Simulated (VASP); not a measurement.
Runs of VASP 6.6.1 on Zn. The structure is that of space group Fm-3m (No. 225), or close to it. The cells are those of the table. This isn't the form of Zn at room conditions, which is hcp.

| level | cell | screening parameter | gap on the mesh (eV) | pressure (GPa) |
| --- | --- | --- | --- | --- |
| HSE06 | a = 2.760 Å, angles 60.0°, 1 atom | 0.2079 1/Å | none | 2.0 |
| HSE06 | a = 2.815 Å, angles 60.0°, 1 atom | 0.2079 1/Å | none | -2.1 |
| PBE0 | a = 2.760 Å, angles 60.0°, 1 atom | - | none | (b) |
| PBE0 | a = 2.741 Å, angles 60.0°, 1 atom | - | none | (a) |
| PBE0 | a = 2.815 Å, angles 60.0°, 1 atom | - | none | -2.6 |
| PBE0 | a = 2.797 Å, angles 60.0°, 1 atom | - | none | -1.3 |

Alike in all rows: task single point; potentials or basis VASP PAW PBE potentials, release 64 (Zn); no spin polarisation; k mesh 8 × 8 × 8; cutoff (eV) 520; smearing fermi-dirac 0.05 eV.

Fill in the values left out.

(a) 3.1; (b) 1.6.

Caveats: the PAW data sets were made with another functional, which shifts forces and pressure a little; the cell stands under pressure (at least some runs).

A gap of «none» marks levels without a gap at the run's occupations.

Wall-clock times: HSE06 single point (2 runs), 13 to 18 min each; PBE0 single point (4 runs), 12 to 18 min each. They ran on one MPI rank of AMD EPYC 9R45 (Zen 5) or Intel Xeon 6975P-C (Granite Rapids). Launch command: `mpirun -np 1 vasp_std > vasp.out`. The times give a sense of scale, and aren't a controlled comparison. The hosts were shared with other jobs, which can slow a run.
